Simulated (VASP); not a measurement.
# AlAs (F-43m) in VASP: further runs

The runs below take AlAs through single point, with revPBE+D4, PBEsol.

Everything below comes from runs of VASP 6.6.1. Logs are shortened: lines on timing, memory, paths and dates and some standing lists are left out, and cuts for length are marked.

**1. The cell of the first run**

It takes space group F-43m (No. 216, cubic). Conventional cell: a = 5.735 Å, b = 5.735 Å, c = 5.735 Å, α = 90.00°, β = 90.00°, γ = 90.00°. Within 3.3 Å of As (site symmetry -43m) lie 4 Al at 2.48 Å. Al (site symmetry -43m) has 4 As at 2.48 Å within 3.3 Å.

**2. Single point, revPBE+D4 (volume scaled by 1.04)**

The input, INCAR:

```
  PREC = Accurate
  ENCUT = 500
  EDIFF = 1E-6
  ISMEAR = -1
  SIGMA = 0.1
  LREAL = F
  LASPH = T
  NELM = 120
  ALGO = Normal
  ISIF = 2
  LWAVE = F
  LCHARG = F
  GGA = RE
  IVDW = 13
  NBANDS = 11
  GGA_COMPAT = F
```

The input, KPOINTS:

```
Automatic mesh
0
Gamma
  8 8 8
```

The input, POSCAR:

```
AlAs
1.0
    0.0000000000      2.8676463766      2.8676463766
    2.8676463766      0.0000000000      2.8676463766
    2.8676463766      2.8676463766      0.0000000000
As Al
1 1
Direct
    0.2500000000      0.2500000000      0.2500000000
    0.0000000000      0.0000000000      0.0000000000
```

Potentials or basis: VASP PAW PBE potentials, release 64 (As, Al).

Run with:

```bash
$ cat potpaw_PBE.64/As/POTCAR potpaw_PBE.64/Al/POTCAR > POTCAR
$ mpirun -np 1 vasp_std > vasp.out
```

OUTCAR:

```text
PREC = Accurate
   ENCUT = 500
   EDIFF = 1E-6
   ISMEAR = -1
   LREAL = F
   LASPH = T
   NELM = 120
   ISIF = 2
   GGA = RE
   IVDW = 13

 ion  position               nearest neighbor table
   1  0.250  0.250  0.250-   2 2.48   2 2.48   2 2.48   2 2.48
   2  0.000  0.000  0.000-   1 2.48   1 2.48   1 2.48   1 2.48

  LATTYP: Found a face centered cubic cell.
 ALAT       =     5.7352927532

  Lattice vectors:

 A1 = (   0.0000000000,   2.8676463766,   2.8676463766)
 A2 = (   2.8676463766,   0.0000000000,   2.8676463766)
 A3 = (   2.8676463766,   2.8676463766,   0.0000000000)

Analysis of symmetry for initial positions (statically):
=====================================================================
 Subroutine PRICEL returns:
 Original cell was already a primitive cell.

 Routine SETGRP: Setting up the symmetry group for a
 face centered cubic supercell.

 Subroutine GETGRP returns: Found 24 space group operations
 (whereof 24 operations were pure point group operations)
 out of a pool of 48 trial point group operations.

The static configuration has the point symmetry T_d .

Analysis of symmetry for dynamics (positions and initial velocities):
=====================================================================
 Subroutine PRICEL returns:
 Original cell was already a primitive cell.

 Routine SETGRP: Setting up the symmetry group for a
 face centered cubic supercell.

 Subroutine GETGRP returns: Found 24 space group operations
 (whereof 24 operations were pure point group operations)
 out of a pool of 48 trial point group operations.

The dynamic configuration has the point symmetry T_d .

 Subroutine INISYM returns: Found 24 space group operations
 (whereof 24 operations are pure point group operations),
 and found     1 'primitive' translations

----------------------------------------------------------------------------------------

                                     Primitive cell

  volume of cell :      47.1636

  direct lattice vectors                    reciprocal lattice vectors
     0.000000000  2.867646377  2.867646377    -0.174359016  0.174359016  0.174359016
     2.867646377  0.000000000  2.867646377     0.174359016 -0.174359016  0.174359016
     2.867646377  2.867646377  0.000000000     0.174359016  0.174359016 -0.174359016

  length of vectors
     4.055464398  4.055464398  4.055464398     0.301998674  0.301998674  0.301998674

  position of ions in fractional coordinates (direct lattice)
     0.250000000  0.250000000  0.250000000
     0.000000000  0.000000000  0.000000000

  ion indices of the primitive-cell ions
[... 85 lines left out ...]
   PSTRESS=    0.0 pullay stress
   NELECT =       8.0000    total number of electrons
   NUPDOWN=      -1.0000    fix difference up-down
   EMIN   =  10.00;   EMAX   =-10.00  energy-range for DOS
   EFERMI =   0.00;   METHOD = LEGACY
   ISMEAR =    -1;   SIGMA  =   0.10  broadening in eV -4-tet -1-fermi 0-gaus
   EFERMI_NEDOS =   21; number of points for ismear=-14 and -15
   IALGO  =     38    algorithm
   IMIX   =      4    mixing-type and parameters
     AMIX     =   0.40;   BMIX     =  1.00
     AMIX_MAG =   1.60;   BMIX_MAG =  1.00
  volume/ion in A,a.u.               =      23.58       159.14
  Fermi-wavevector in a.u.,A,eV,Ry     =   0.906225  1.712516 11.173692  0.821243
  Thomas-Fermi vector in A             =   2.029887
   LORBIT       =      0    0 simple, 1 ext, 2 COOP (PROOUT), +10 PAW based schemes
   GGA     = RE    functional components
   LHFCALC =     F    Hartree Fock is set to
   AEXX    =    0.0000 exact exchange contribution
   IVDW    =    13    specifies the selected vdW correction
   LEPSILON=     F    determine dielectric tensor
   LRPA    =     F    only Hartree local field effects (RPA)
 non-spin polarized calculation
  energy-cutoff  :      500.00
  volume of cell :       47.16
 maximum number of plane-waves:      1243
 NGX is ok and might be reduce to    30
   NGX = 15   NGY = 15   NGZ = 15

 number of electron       7.9999999 magnetization

 Free energy of the ion-electron system (eV)
  ---------------------------------------------------
  ext. energy  EPLUGINS =         0.00000000
  ---------------------------------------------------
  free energy    TOTEN  =        -8.90476973 eV

  energy without entropy =       -8.90475112  energy(sigma->0) =       -8.90476042

 E-fermi :   4.4516     XC(G=0):  -8.7988

 val. band max:        3.6263518517   @ k =   0.0000   0.0000   0.0000
 cond. band min:       5.1861502264   @ k =   0.5000   0.5000   0.0000
 fundamental gap:      1.5597983748
 Fermi energy:         4.4515529301

 k-point     1 :       0.0000    0.0000    0.0000
  band No.  band energies     occupation
      1      -7.9958      2.00000
      2       3.6264      1.99948
      3       3.6264      1.99948
      4       3.6264      1.99948
      5       5.4796      0.00007
      6       7.8705      0.00000
      7       7.8705      0.00000
      8       7.8705      0.00000
      9      12.4528      0.00000
     10      12.5433      0.00000
     11      12.5433      0.00000
[... 309 lines left out ...]
 k-point    24 :      -0.3750    0.2500    0.1250
  band No.  band energies     occupation
      1      -6.4194      2.00000
      2      -1.4666      2.00000
      3       1.0530      2.00000
      4       2.1568      2.00000
      5       7.2460      0.00000
      6       7.8831      0.00000
      7      10.1800      0.00000
      8      11.1600      0.00000
      9      11.8779      0.00000
     10      14.5140      0.00000
     11      15.7634      0.00000

 [... further k-points ...]

------------------------ aborting loop because EDIFF is reached ----------------------------------------

  DFT-D4 for vdW energy calculation

  Edisp (eV):   -1.08561

  FORCE on cell =-STRESS in cart. coord.  units (eV):
  Direction    XX          YY          ZZ          XY          YZ          ZX
  --------------------------------------------------------------------------------------
  -------------------------------------------------------------------------------------
  Total      -0.94856    -0.94856    -0.94856    -0.00000     0.00000     0.00000
  in kB     -32.22330   -32.22330   -32.22330    -0.00000     0.00000     0.00000
  external pressure =      -32.22 kB  Pullay stress =        0.00 kB

 VOLUME and BASIS-vectors are now :
 -----------------------------------------------------------------------------
  energy-cutoff  :      500.00
  volume of cell :       47.16
      direct lattice vectors                 reciprocal lattice vectors
     0.000000000  2.867646377  2.867646377    -0.174359016  0.174359016  0.174359016
     2.867646377  0.000000000  2.867646377     0.174359016 -0.174359016  0.174359016
     2.867646377  2.867646377  0.000000000     0.174359016  0.174359016 -0.174359016

 POSITION                                       TOTAL-FORCE (eV/Angst)
 -----------------------------------------------------------------------------------
      1.43382      1.43382      1.43382         0.000000     -0.000000      0.000000
      0.00000      0.00000      0.00000        -0.000000      0.000000     -0.000000
 -----------------------------------------------------------------------------------
    total drift:                               -0.000000     -0.000000      0.000000

  FREE ENERGIE OF THE ION-ELECTRON SYSTEM (eV)
  ---------------------------------------------------
  free  energy   TOTEN  =        -9.9903792055 eV

  energy  without entropy=       -9.9903605925  energy(sigma->0) =       -9.99036990
```

stdout:

```text
POSCAR found type information on POSCAR AsAl
 POSCAR found :  2 types and       2 ions
 scaLAPACK will be used
 -----------------------------------------------------------------------------
|                                                                             |
|                                                                             |
|     You enforced a specific xc type in the INCAR file but a different       |
|     I HOPE YOU KNOW WHAT YOU ARE DOING!                                     |
|                                                                             |
 -----------------------------------------------------------------------------

 LDA part: xc-table for (Slater+PW92), standard interpolation
 POSCAR, INCAR and KPOINTS ok, starting setup
 FFT: planning ... GRIDC
 FFT: planning ... GRID_SOFT
 FFT: planning ... GRID
 WAVECAR not read
 entering main loop
```

Wall time 25 s (1 thread of Intel Xeon 8259CL, shared host); peak memory 0.17 GiB.

What came out:

```
Free energy                : -9.9904 eV
Pressure                   : -3.2 GPa
Band gap on the k mesh     : 1.56 eV, indirect (least direct gap 1.85 eV)
Dispersion energy per atom : -0.543 eV
```

Caveat: the PAW data sets were made with another functional, which shifts forces and pressure a little.

**3. Single point, revPBE+D4 (volume scaled by 1.06)**

The input, INCAR:

```
SYSTEM = AlAs
ALGO = Normal
EDIFF = 1E-6
ENCUT = 500
GGA = RE
GGA_COMPAT = .FALSE.
ISIF = 2
ISMEAR = -1
IVDW = 13
LASPH = .TRUE.
LCHARG = .FALSE.
LREAL = .FALSE.
LWAVE = .FALSE.
NBANDS = 11
NELM = 120
PREC = Accurate
SIGMA = 0.1
```

The input, KPOINTS:

```
k-points
0
G
  8 8 8
  0 0 0
```

The input, POSCAR:

```
AlAs
1.0
    0.0000000000      2.8859121326      2.8859121326
    2.8859121326      0.0000000000      2.8859121326
    2.8859121326      2.8859121326      0.0000000000
As Al
1 1
Direct
    0.2500000000      0.2500000000      0.2500000000
    0.0000000000      0.0000000000      0.0000000000
```

Potentials or basis: VASP PAW PBE potentials, release 64 (As, Al).

Run with:

```bash
$ cat potpaw_PBE.64/As/POTCAR potpaw_PBE.64/Al/POTCAR > POTCAR
$ mpirun -np 1 vasp_std > vasp.out
```

Wall time 28 s (1 thread of Intel Xeon 8259CL, shared host); peak memory 0.17 GiB.

The run converged. Its results:

| Item | Value |
| --- | --- |
| Free energy | -9.9689 eV |
| Pressure | -4.3 GPa |
| Band gap on the k mesh | 1.59 eV, indirect (least direct gap 1.71 eV) |
| Dispersion energy per atom | -0.531 eV |

Levels at points of the mesh, in eV from the valence-band top:
```csv
k point,band 1,band 2,band 3,band 4,band 5,band 6,band 7,band 8
"(0.00, 0.00, 0.00)",-11.52,0.00,0.00,0.00,1.71,4.21,4.21,4.21
"(0.50, 0.00, 0.00)",-10.23,-5.29,-0.78,-0.78,2.00,4.66,4.66,7.73
"(0.50, 0.50, 0.00)",-9.74,-5.21,-2.04,-2.04,1.59,2.35,9.93,9.93
```

Caveat: the PAW data sets were made with another functional, which shifts forces and pressure a little. A k mesh can miss the band edges.

**4. Single point, PBEsol (volume scaled by 0.94)**

The input, INCAR:

```
PREC = Accurate
ENCUT = 500
EDIFF = 1E-6
ISMEAR = -1
SIGMA = 0.05
LREAL = F
LASPH = T
NELM = 120
ALGO = Normal
ISIF = 2
LWAVE = F
LCHARG = F
GGA = PS
NBANDS = 11
GGA_COMPAT = F
```

The input, KPOINTS:

```
regular mesh
0
Gamma
  8 8 8
```

The input, POSCAR:

```
AlAs
1.0
    0.0000000000      2.7726205221      2.7726205221
    2.7726205221      0.0000000000      2.7726205221
    2.7726205221      2.7726205221      0.0000000000
As Al
1 1
Direct
    0.7500000000      0.7500000000      0.7500000000
    0.0000000000      0.0000000000      0.0000000000
```

Potentials or basis: VASP PAW PBE potentials, release 64 (As, Al).

Run with:

```bash
$ cat potpaw_PBE.64/As/POTCAR potpaw_PBE.64/Al/POTCAR > POTCAR
$ mpirun -np 1 vasp_std > vasp.out
```

OUTCAR:

```text
PREC = Accurate
   ENCUT = 500
   EDIFF = 1E-6
   ISMEAR = -1
   LREAL = F
   LASPH = T
   NELM = 120
   ISIF = 2
   GGA = PS

 ion  position               nearest neighbor table
   1  0.750  0.750  0.750-   2 2.40   2 2.40   2 2.40   2 2.40
   2  0.000  0.000  0.000-   1 2.40   1 2.40   1 2.40   1 2.40

  LATTYP: Found a face centered cubic cell.
 ALAT       =     5.5452410442

  Lattice vectors:

 A1 = (   0.0000000000,   2.7726205221,   2.7726205221)
 A2 = (   2.7726205221,   0.0000000000,   2.7726205221)
 A3 = (   2.7726205221,   2.7726205221,   0.0000000000)

Analysis of symmetry for initial positions (statically):
=====================================================================
 Subroutine PRICEL returns:
 Original cell was already a primitive cell.

 Routine SETGRP: Setting up the symmetry group for a
 face centered cubic supercell.

 Subroutine GETGRP returns: Found 24 space group operations
 (whereof 24 operations were pure point group operations)
 out of a pool of 48 trial point group operations.

[... 163 lines left out ...]

 val. band max:        4.3433304876   @ k =   0.0000   0.0000   0.0000
 cond. band min:       5.5483825982   @ k =   0.5000   0.5000   0.0000
 fundamental gap:      1.2050521106
 Fermi energy:         4.9526986538

 k-point     1 :       0.0000    0.0000    0.0000
  band No.  band energies     occupation
      1      -7.9049      2.00000
      2       4.3433      1.99999
      3       4.3433      1.99999
      4       4.3433      1.99999
      5       6.8163      0.00000
      6       8.7123      0.00000
      7       8.7123      0.00000
      8       8.7123      0.00000
      9      13.4048      0.00000
     10      13.4565      0.00000
     11      13.4565      0.00000
[... 309 lines left out ...]
 k-point    24 :      -0.3750    0.2500    0.1250
  band No.  band energies     occupation
      1      -6.0369      2.00000
      2      -1.1816      2.00000
      3       1.4690      2.00000
      4       2.6796      2.00000
      5       8.0713      0.00000
      6       8.5948      0.00000
      7      11.2327      0.00000
      8      12.1684      0.00000
      9      12.9071      0.00000
     10      15.5186      0.00000
     11      16.9485      0.00000

 [... further k-points ...]
[... 5 lines left out ...]
  --------------------------------------------------------------------------------------
  -------------------------------------------------------------------------------------
  Total        1.6378193      1.6378193      1.6378193     -0.0000000      0.0000000     -0.0000000
  in kB       61.5566903     61.5566903     61.5566903     -0.0000000      0.0000000     -0.0000000
  external PRESSURE =      61.5566903 kB  Pullay stress =       0.0000000 kB

 VOLUME and BASIS-vectors are now :
 -----------------------------------------------------------------------------
  energy-cutoff  :      500.00
  volume of cell :       42.63
      direct lattice vectors                 reciprocal lattice vectors
     0.000000000  2.772620522  2.772620522    -0.180334812  0.180334812  0.180334812
     2.772620522  0.000000000  2.772620522     0.180334812 -0.180334812  0.180334812
     2.772620522  2.772620522  0.000000000     0.180334812  0.180334812 -0.180334812

 POSITION                                       TOTAL-FORCE (eV/Angst)
 -----------------------------------------------------------------------------------
      4.15893      4.15893      4.15893         0.000000      0.000000      0.000000
      0.00000      0.00000      0.00000        -0.000000     -0.000000     -0.000000
 -----------------------------------------------------------------------------------
    total drift:                               -0.000000     -0.000000     -0.000000

  FREE ENERGIE OF THE ION-ELECTRON SYSTEM (eV)
  ---------------------------------------------------
  free  energy   TOTEN  =       -10.0065489491 eV

  energy  without entropy=      -10.0065488432  energy(sigma->0) =      -10.00654890
```

OSZICAR:

```text
N       E                     dE             d eps       ncg     rms          rms(c)
DAV:   1     0.139791127884E+02    0.13979E+02   -0.29466E+03   638   0.530E+02
DAV:   2    -0.935317810661E+01   -0.23332E+02   -0.22188E+02   822   0.900E+01
DAV:   3    -0.102865771082E+02   -0.93340E+00   -0.93191E+00   796   0.180E+01
DAV:   4    -0.102934757695E+02   -0.68987E-02   -0.68981E-02   753   0.185E+00
DAV:   5    -0.102935998428E+02   -0.12407E-03   -0.12407E-03   749   0.235E-01    0.347E+00
DAV:   6    -0.100621691943E+02    0.23143E+00   -0.33679E-01   722   0.213E+00    0.199E+00
DAV:   7    -0.100080770711E+02    0.54092E-01   -0.18846E-01   724   0.169E+00    0.666E-01
DAV:   8    -0.100064890975E+02    0.15880E-02   -0.11056E-02   728   0.509E-01    0.885E-02
DAV:   9    -0.100065133627E+02   -0.24265E-04   -0.45542E-04   739   0.119E-01    0.379E-02
DAV:  10    -0.100065452051E+02   -0.31842E-04   -0.39006E-05   721   0.340E-02    0.110E-02
DAV:  11    -0.100065492666E+02   -0.40615E-05   -0.59710E-06   748   0.131E-02    0.636E-03
DAV:  12    -0.100065489491E+02    0.31755E-06   -0.13523E-06   446   0.488E-03
   1 F= -.10006549E+02 E0= -.10006549E+02  d E =-.105888E-06
```

stdout:

```text
POSCAR found type information on POSCAR AsAl
 POSCAR found :  2 types and       2 ions
 scaLAPACK will be used
 -----------------------------------------------------------------------------
|                                                                             |
|                                                                             |
|     You enforced a specific xc type in the INCAR file but a different       |
|     I HOPE YOU KNOW WHAT YOU ARE DOING!                                     |
|                                                                             |
 -----------------------------------------------------------------------------

 LDA part: xc-table for (Slater+PW92), standard interpolation
 POSCAR, INCAR and KPOINTS ok, starting setup
 FFT: planning ... GRIDC
 FFT: planning ... GRID_SOFT
 FFT: planning ... GRID
 WAVECAR not read
 entering main loop
```

Wall time 14 s (1 thread of Intel Xeon 6975P-C, shared host); peak memory 0.17 GiB.

What came out:

* Free energy: -10.0065 eV
* Pressure: 6.2 GPa
* Band gap on the k mesh: 1.21 eV, indirect (least direct gap 2.47 eV)

Caveat: the PAW data sets were made with another functional, which shifts forces and pressure a little.

**5. The runs side by side**

```csv
level,cell,smearing,gap on the mesh (eV),pressure (GPa)
revPBE+D4,"a = 4.055 Å, angles 60.0°, 2 atoms",fermi-dirac 0.1 eV,1.56,-3.2
revPBE+D4,"a = 4.081 Å, angles 60.0°, 2 atoms",fermi-dirac 0.1 eV,1.59,-4.3
PBEsol,"a = 3.921 Å, angles 60.0°, 2 atoms",fermi-dirac 0.05 eV,1.21,6.2
```

Alike in all rows: task single point; potentials or basis VASP PAW PBE potentials, release 64 (As, Al); no spin polarisation; k mesh 8 × 8 × 8; cutoff (eV) 500.

Caveats: the PAW data sets were made with another functional, which shifts forces and pressure a little.

Absolute energies hang on the potentials; compare differences alone.
